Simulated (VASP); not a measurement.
# Ti6Si16Ge (a cell with a defect) in VASP: single point with PBE

Aim: the single point of Ti6Si16Ge (a cell with a defect) with PBE.

Everything below comes from runs of VASP 6.6.1. Logs are shortened: lines on timing, memory, paths and dates and some standing lists are left out, and cuts for length are marked.

**1. The cell of the first run**

The cell holds a defect, 23 atoms: a = 6.013 Å, b = 9.940 Å, c = 9.586 Å, α = 76.01°, β = 53.32°, γ = 50.67°.

**2. Single point, PBE**

INCAR reads:

```
ALGO = Normal
EDIFF = 1E-6
ENCUT = 410
GGA = PE
GGA_COMPAT = False
ISIF = 2
ISMEAR = -1
LASPH = True
LCHARG = False
LREAL = False
LWAVE = False
NBANDS = 92
NELM = 120
PREC = Accurate
SIGMA = 0.5
```

KPOINTS reads:

```
k-points
0
Gamma
  5 3 3
```

POSCAR reads:

```
Ti6Si16Ge
1.0
    0.0000000000      4.1490619400      4.3519393600
    4.7998678200      0.0000000000      8.7038787200
    4.7998678200      8.2981238800      0.0000000000
Ge Si Ti
1 16 6
Direct
   -0.2201838232      0.3623525497      0.3571464301
    0.8615676610      0.0623764188      0.4205266708
    0.1709936931      0.4235518365      0.0582737234
    0.0608487378      0.2061989879      0.0296289645
    0.4636542643      0.0328693410      0.2037698838
    0.8331256357      0.0852183007      0.9196372872
    0.1683240591      0.4189806659      0.5679460949
    0.1331884663      0.1925030122      0.5301443877
    0.4125059977      0.0423197432      0.6998673614
    0.8563994157      0.5708045614      0.4171653532
    0.1550902457      0.9222381094      0.0825176840
    0.1001364816      0.7028966397      0.0396481832
    0.4190224895      0.5330679212      0.1893975987
    0.8376895008      0.5811489627      0.9146361858
    0.1682026378      0.9176019769      0.5781683796
    0.0690853215      0.7212503841      0.5454424141
    0.3954415199      0.5481639437      0.7183350992
    0.5084179992      0.2464084998      0.7444219102
    0.7632696851      0.3734706927      0.8601991128
    0.5072175629      0.7473169300      0.2437064020
    0.7667172945      0.8631829635      0.3708066424
    0.5092009808      0.7461756326      0.7435101813
    0.7456713746      0.8780058456      0.8751993083
```

Potentials or basis: VASP PAW PBE potentials, release 64 (Ge_d, Si, Ti_sv).

Started as:

```sh
> cat potpaw_PBE.64/Ge_d/POTCAR potpaw_PBE.64/Si/POTCAR potpaw_PBE.64/Ti_sv/POTCAR > POTCAR
> mpirun -np 1 vasp_std > vasp.out
```

OUTCAR:

```text
EDIFF = 1E-6
   ENCUT = 410
   GGA = PE
   ISIF = 2
   ISMEAR = -1
   LASPH = True
   LREAL = False
   NELM = 120
   PREC = Accurate

 ion  position               nearest neighbor table
   1  0.780  0.362  0.357-  10 2.63   7 2.64   3 2.65   2 2.67   4 2.80   5 2.80  13 2.89   8 2.90
                            16 2.97  17 2.98
   2  0.862  0.062  0.421-   9 2.51  15 2.58  21 2.59  20 2.65   1 2.67  18 2.73   5 2.73  11 2.79
                             7 2.93  16 2.99
   3  0.171  0.424  0.058-  12 2.50  14 2.58  19 2.58  18 2.65   1 2.65  20 2.73   4 2.74   6 2.79
                            10 2.95  17 2.98
   4  0.061  0.206  0.030-  11 2.48  18 2.63  19 2.65  13 2.69   9 2.69   3 2.74  23 2.80   1 2.80
                             6 2.98   5 3.13
   5  0.464  0.033  0.204-   6 2.49  20 2.63  21 2.65   8 2.69  12 2.70   2 2.73  23 2.80   1 2.80
                            11 2.98   4 3.13
   6  0.833  0.085  0.920-   5 2.49   9 2.56  19 2.58  23 2.60  11 2.69   3 2.79  18 2.80  22 2.81
                            15 2.84   4 2.98
   7  0.168  0.419  0.568-   8 2.52  10 2.55  19 2.57   1 2.64  16 2.65  22 2.73  14 2.87  18 2.88
                             2 2.93
   8  0.133  0.193  0.530-   7 2.52  15 2.55   9 2.57  21 2.69   5 2.69  18 2.72  19 2.73   1 2.90
                            17 3.01
   9  0.413  0.042  0.700-   2 2.51   6 2.56   8 2.57  22 2.59  18 2.61   4 2.69  16 2.70  19 2.73
[... 15 lines left out ...]
  17  0.395  0.548  0.718-  14 2.50  22 2.56  18 2.60  10 2.64  12 2.70  19 2.71  23 2.72  16 2.79
                             1 2.98   3 2.98   8 3.01
  18  0.508  0.246  0.744-  17 2.60   9 2.61   4 2.63   3 2.65   8 2.72   2 2.73  15 2.74  14 2.78
                             6 2.80   7 2.88
  19  0.763  0.373  0.860-   7 2.57   3 2.58   6 2.58  14 2.59   4 2.65  13 2.69  17 2.71   9 2.73
                             8 2.73  12 2.75
  20  0.507  0.747  0.244-  16 2.60  12 2.61   5 2.63   2 2.65  13 2.72   3 2.73  14 2.74  15 2.78
                            11 2.80  10 2.89
  21  0.767  0.863  0.371-  10 2.57  11 2.58   2 2.59  15 2.59   5 2.65   8 2.69  16 2.71  12 2.73
                            13 2.73   9 2.75
  22  0.509  0.746  0.744-  17 2.56  16 2.56  12 2.59   9 2.59  10 2.72   7 2.73  14 2.78  15 2.79
                            11 2.81   6 2.81
  23  0.746  0.878  0.875-   6 2.60  11 2.60  14 2.61  15 2.61  16 2.72  17 2.72   4 2.80   5 2.80
                            12 2.84   9 2.84

  LATTYP: Found a base centered monoclinic cell.
 ALAT       =    12.0256544396
 B/A-ratio  =     0.7982713696
 C/A-ratio  =     0.5000000000
 COS(beta)  =    -0.0477030719

  Lattice vectors:

 A1 = (   4.7998678200,   4.1490619400,  -4.3519393600)
 A2 = (  -4.7998678200,   4.1490619400,  -4.3519393600)
 A3 = (   0.0000000000,   4.1490619400,   4.3519393600)

Analysis of symmetry for initial positions (statically):
=====================================================================
 Subroutine PRICEL returns:
 Original cell was already a primitive cell.

 Routine SETGRP: Setting up the symmetry group for a
 base centered monoclinic supercell.

 Subroutine GETGRP returns: Found  1 space group operations
 (whereof  1 operations were pure point group operations)
 out of a pool of  4 trial point group operations.

The static configuration has the point symmetry C_1 .

Analysis of symmetry for dynamics (positions and initial velocities):
=====================================================================
 Subroutine PRICEL returns:
 Original cell was already a primitive cell.

 Routine SETGRP: Setting up the symmetry group for a
 base centered monoclinic supercell.

 Subroutine GETGRP returns: Found  1 space group operations
 (whereof  1 operations were pure point group operations)
 out of a pool of  4 trial point group operations.

The dynamic configuration has the point symmetry C_1 .

 Subroutine INISYM returns: Found  1 space group operations
 (whereof  1 operations are pure point group operations),
 and found     1 'primitive' translations

----------------------------------------------------------------------------------------

                                     Primitive cell

  volume of cell :     346.6746

  direct lattice vectors                    reciprocal lattice vectors
     0.000000000  4.149061940  4.351939360    -0.208339070  0.120509167  0.114891307
     4.799867820  0.000000000  8.703878720     0.104169535 -0.060254584  0.057445653
[... 85 lines left out ...]
|                                                                             |
|     Your reciprocal lattice and k-lattice belong to different lattice       |
|     classes:                                                                |
|                                                                             |
|        The reciprocal lattice is base-centered monoclinic,                  |
|        whereas your k-lattice is triclinic.                                 |
|                                                                             |
|     Results are often still useful ...                                      |
|                                                                             |
 -----------------------------------------------------------------------------

 WARNING: IBZKPT: internal override: KBLOWUP is changed to .FALSE.
      ... skipping the blow-up phase ...

 Subroutine IBZKPT returns following result:
 ===========================================

 Found     23 irreducible k-points:

 Following reciprocal coordinates:
            Coordinates               Weight
  0.000000  0.000000  0.000000      1.000000
  0.200000  0.000000  0.000000      2.000000
  0.400000 -0.000000 -0.000000      2.000000
  0.000000  0.333333  0.000000      2.000000
  0.200000  0.333333  0.000000      2.000000
  0.400000  0.333333  0.000000      2.000000
[... 15 lines left out ...]
 -0.400000 -0.333333  0.333333      2.000000
 -0.200000 -0.333333  0.333333      2.000000
   k-points           NKPTS =     23   k-points in BZ     NKDIM =     23   number of bands    NBANDS=     92
   number of dos      NEDOS =    301   number of ions     NIONS =     23
   total plane-waves  NPLWV = 179200
   dimension x,y,z NGX =    40 NGY =   70 NGZ =   64
   dimension x,y,z NGXF=    80 NGYF=  140 NGZF=  128
   ions per type =               1  16   6
   NGX,Y,Z   is equivalent  to a cutoff of  11.06, 11.71, 11.10 a.u.
   NGXF,Y,Z  is equivalent  to a cutoff of  22.12, 23.42, 22.20 a.u.
 SYSTEM =  unknown system
   PREC   = accura    normal or accurate (medium, high low for compatibility)
   ISTART =      0    job   : 0-new  1-cont  2-samecut
   ICHARG =      2    charge: 1-file 2-atom 10-const
   ISPIN  =      1    spin polarized calculation?
   LNONCOLLINEAR =      F non collinear calculations
   LSORBIT =      F    spin-orbit coupling
   LASPH  =      T    aspherical Exc in radial PAW
   ENCUT  =  410.0 eV  30.13 Ry    5.49 a.u.   9.93 16.41 15.83*2*pi/ulx,y,z
   NELM   =    120;   NELMIN=  2; NELMDL= -5     # of ELM steps
   EDIFF  = 0.1E-05   stopping-criterion for ELM
   LREAL  =      F    real-space projection
[... 7 lines left out ...]
   TEBEG  =    0.0;   TEEND  =   0.0 temperature during run
   PSTRESS=    0.0 pullay stress
   NELECT =     150.0000    total number of electrons
   NUPDOWN=      -1.0000    fix difference up-down
   EMIN   =  10.00;   EMAX   =-10.00  energy-range for DOS
   EFERMI =   0.00;   METHOD = LEGACY
   ISMEAR =    -1;   SIGMA  =   0.50  broadening in eV -4-tet -1-fermi 0-gaus
   EFERMI_NEDOS =   21; number of points for ismear=-14 and -15
   IALGO  =     38    algorithm
   IMIX   =      4    mixing-type and parameters
     AMIX     =   0.40;   BMIX     =  1.00
     AMIX_MAG =   1.60;   BMIX_MAG =  1.00
  volume/ion in A,a.u.               =      15.07       101.72
  Fermi-wavevector in a.u.,A,eV,Ry     =   1.238220  2.339897 20.860309  1.533189
  Thomas-Fermi vector in A             =   2.372755
   LORBIT       =      0    0 simple, 1 ext, 2 COOP (PROOUT), +10 PAW based schemes
   GGA     = PE    functional components
   LHFCALC =     F    Hartree Fock is set to
   AEXX    =    0.0000 exact exchange contribution
   IVDW    =     0    specifies the selected vdW correction
   LEPSILON=     F    determine dielectric tensor
   LRPA    =     F    only Hartree local field effects (RPA)
 non-spin polarized calculation
  energy-cutoff  :      410.00
  volume of cell :      346.67
 maximum number of plane-waves:      6551
   NGX = 19   NGY = 33   NGZ = 31

 number of electron     149.9999998 magnetization

 Free energy of the ion-electron system (eV)
  ---------------------------------------------------
  ext. energy  EPLUGINS =         0.00000000
  ---------------------------------------------------
  free energy    TOTEN  =      -148.56013530 eV

  energy without entropy =     -138.82739820  energy(sigma->0) =     -143.69376675

 E-fermi :   9.4701     XC(G=0): -11.3261

 val. band max:        9.4500447351   @ k =  -0.0000  -0.3333   0.3333
 cond. band min:       9.4718509806   @ k =  -0.2000   0.3333   0.3333
 fundamental gap:      0.0218062456
 Fermi energy:         9.4700571924

 k-point     1 :       0.0000    0.0000    0.0000
  band No.  band energies     occupation
      1     -47.0588      2.00000
      2     -47.0443      2.00000
      3     -47.0403      2.00000
      4     -46.9805      2.00000
      5     -46.8930      2.00000
      6     -46.8927      2.00000
[... 2059 lines left out ...]
     86      11.1640      0.06535
     87      11.3887      0.04220
 [bands above 87 left out]

------------------------ aborting loop because EDIFF is reached ----------------------------------------

  FORCE on cell =-STRESS in cart. coord.  units (eV):
  Direction    XX          YY          ZZ          XY          YZ          ZX
  --------------------------------------------------------------------------------------
  -------------------------------------------------------------------------------------
  Total       -1.0866132      2.3653322      4.6438737      0.1493676     -2.2535315     -0.0475494
  in kB       -5.0218477     10.9315238     21.4619391      0.6903111    -10.4148301     -0.2197525
  external PRESSURE =       9.1238717 kB  Pullay stress =       0.0000000 kB

 VOLUME and BASIS-vectors are now :
 -----------------------------------------------------------------------------
  energy-cutoff  :      410.00
  volume of cell :      346.67
      direct lattice vectors                 reciprocal lattice vectors
     0.000000000  4.149061940  4.351939360    -0.208339070  0.120509167  0.114891307
     4.799867820  0.000000000  8.703878720     0.104169535 -0.060254584  0.057445653
     4.799867820  8.298123880  0.000000000     0.104169535  0.060254584 -0.057445653

 POSITION                                       TOTAL-FORCE (eV/Angst)
 -----------------------------------------------------------------------------------
      3.45350      6.19915      6.54759        -0.001114      0.004207     -0.001228
      2.31787      7.06428      4.29241         0.003502      0.006418     -0.000624
      2.31270      1.19303      4.43070         0.003324     -0.001737      0.000803
      1.13194      0.49833      2.05954         0.004082     -0.003206     -0.000645
      1.13584      3.61464      2.30389         0.006295      0.006412     -0.000390
      4.82317     11.08795      4.36744        -0.004327      0.002036      0.003632
[... 15 lines left out ...]
      7.15030      8.28245      8.71063        -0.002157     -0.001910      0.001981
      8.41515     10.35635     10.88717        -0.008228      0.000297      0.000953
 -----------------------------------------------------------------------------------
    total drift:                                0.000557      0.000605     -0.000266

  FREE ENERGIE OF THE ION-ELECTRON SYSTEM (eV)
  ---------------------------------------------------
  free  energy   TOTEN  =      -148.5601353009 eV

  energy  without entropy=     -138.8273982047  energy(sigma->0) =     -143.69376675
```

Wall time 49 min (1 thread of Intel Xeon 6975P-C (Granite Rapids), shared host); peak memory 0.66 GiB.

Results:

* Free energy: -148.5601 eV
* Pressure: 0.9 GPa
* Largest force: 0.009 eV/Å
* Band gap on the k mesh: zero (band 75 reaches 9.71 eV, above the bottom of band 76 at 9.13 eV)

Forces in eV/Å, atoms in the order of the input:
```
Ge  -0.001  0.004 -0.001
Si   0.004  0.006 -0.001
Si   0.003 -0.002  0.001
Si   0.004 -0.003 -0.001
Si   0.006  0.006  0.000
Si  -0.004  0.002  0.004
Si   0.003  0.001  0.002
Si  -0.004  0.002 -0.007
Si  -0.001 -0.001  0.001
Si   0.001  0.001 -0.002
Si  -0.003 -0.006  0.001
Si  -0.001 -0.004  0.000
Si  -0.003 -0.001  0.004
Si  -0.003 -0.002  0.001
Si   0.000  0.003  0.001
Si   0.000  0.001  0.002
Si   0.001 -0.001 -0.005
Ti   0.003 -0.003 -0.004
Ti   0.007  0.001 -0.001
Ti   0.001  0.001  0.002
Ti  -0.001 -0.005  0.002
Ti  -0.002 -0.002  0.002
Ti  -0.008  0.000  0.001
```

Stress tensor (GPa, compression positive):
```
-0.50  0.07 -0.02
 0.07  1.09 -1.04
-0.02 -1.04  2.15
```

Levels at points of the mesh, in eV from the Fermi level:
```tsv
k point	band 71	band 72	band 73	band 74	band 75	band 76	band 77	band 78	band 79	band 80
(0.00, 0.00, 0.00)	-0.66	-0.52	-0.22	-0.10	-0.07	0.01	0.31	0.46	0.48	0.91
```
